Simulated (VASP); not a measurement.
Here is a VASP 6.6.1 calculation.

Contents of INCAR:

```
PREC = Accurate
ENCUT = 840
EDIFF = 1E-7
ISMEAR = 0
SIGMA = 0.02
LREAL = F
LASPH = T
NELM = 120
ALGO = Normal
ISIF = 3
LWAVE = F
LCHARG = F
GGA = PE
IBRION = 2
NSW = 100
EDIFFG = -0.01
GGA_COMPAT = F
NELMIN = 4
```

File KPOINTS:

```
regular mesh
0
Gamma
  6 6 4
```

POSCAR

```
MgC2
1.0
    5.5195436671      0.0000000000      0.0000000000
   -2.7597718336      4.7800650330      0.0000000000
    0.0000000000      0.0000000000      5.2724676037
Mg C
1 2
Direct
    0.0000000000      0.0000000000      0.5000000000
    0.0000000000      0.0000000000      0.1175772180
    0.0000000000      0.0000000000      0.8824227820
```

Potentials or basis: VASP PAW PBE potentials, release 64 (Mg_sv, C).

Command:

```console
$ cat potpaw_PBE.64/Mg_sv/POTCAR potpaw_PBE.64/C/POTCAR > POTCAR
$ mpirun -np 1 vasp_std > vasp.out
```

(1) Predict the band gap on the k mesh.

(2) Predict the relaxed cell.

(3) Predict the relaxed volume.

(4) Estimate the space group after relaxing (to 0.1 Å).

Answers

(1) 3.75 eV (least direct gap 3.77 eV).

(2) a = 6.031 Å, b = 6.031 Å, c = 5.274 Å, α = 90.00°, β = 90.00°, γ = 120.00°.

(3) 55.37 Å³/atom.

(4) P6/mmm (No. 191).

Caveat: the volume moved by over 15 % at a fixed basis, so the end points are rough.

The PBE cell relaxation behind this (3 atoms in its input) took 19 min on one MPI rank of Intel Xeon Platinum 8375C (Ice Lake). The host was shared with other jobs, which can slow a run.
